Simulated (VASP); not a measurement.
Set up this calculation in VASP 6.6.1, as the native input.

```yaml
Task: single point
Functional: PBEsol
Potentials_or_basis: VASP PAW PBE potentials, release 64 (Hf_pv, Mo_sv, C)
Cutoff: 600 eV
k_mesh: 8 × 8 × 6
Occupations: fermi-dirac, width 0.05 eV
Spin: no spin polarisation
Dipole_correction: no
Further_INCAR_settings: ALGO = Normal; EDIFF = 1e-06; NBANDS = 24
```

The structure of HfMoC2 lies in POSCAR:

```
HfMoC2
1.0
    3.1914230000      0.0000000000      0.0000000000
    0.0000000000      3.1914230000      0.0000000000
    0.0000000000      0.0000000000      4.5748672800
Hf Mo C
1 1 2
Direct
    0.0000000000      0.0000000000      0.0000000000
    0.5000000000      0.5000000000      0.5000000000
    0.5000000000      0.5000000000      0.0000000000
    0.0000000000      0.0000000000      0.5000000000
```

One way to write it, as run:

INCAR

```
SYSTEM = HfMoC2
PREC = Accurate
ENCUT = 600
EDIFF = 1E-6
ISMEAR = -1
SIGMA = 0.05
LREAL = .False.
LASPH = .True.
NELM = 120
ALGO = Normal
ISIF = 2
LWAVE = .False.
LCHARG = .False.
GGA = PS
NBANDS = 24
GGA_COMPAT = .False.
```

KPOINTS

```
Automatic mesh
0
Gamma
  8 8 6
  0 0 0
```

Potentials or basis: VASP PAW PBE potentials, release 64 (Hf_pv, Mo_sv, C).

The run is started by

```console
$ cat potpaw_PBE.64/Hf_pv/POTCAR potpaw_PBE.64/Mo_sv/POTCAR potpaw_PBE.64/C/POTCAR > POTCAR
$ mpirun -np 1 vasp_std > vasp.out
```

It gave:

```json
{
  "Pressure": "-13.7 GPa",
  "Band gap on the k mesh": "zero (bands 16 and 17 overlap by 2.33 eV)"
}
```

Caveat: the stress differs along the axes, from -22 to -10 GPa; the PAW data sets were made with another functional, which shifts forces and pressure a little; spin-orbit coupling is left out, which moves the levels of the heavy elements.

It took 2.1 min on 1 thread of Intel(R) Xeon(R) Processor (Emerald Rapids), on a shared host, peak memory 0.23 GiB.
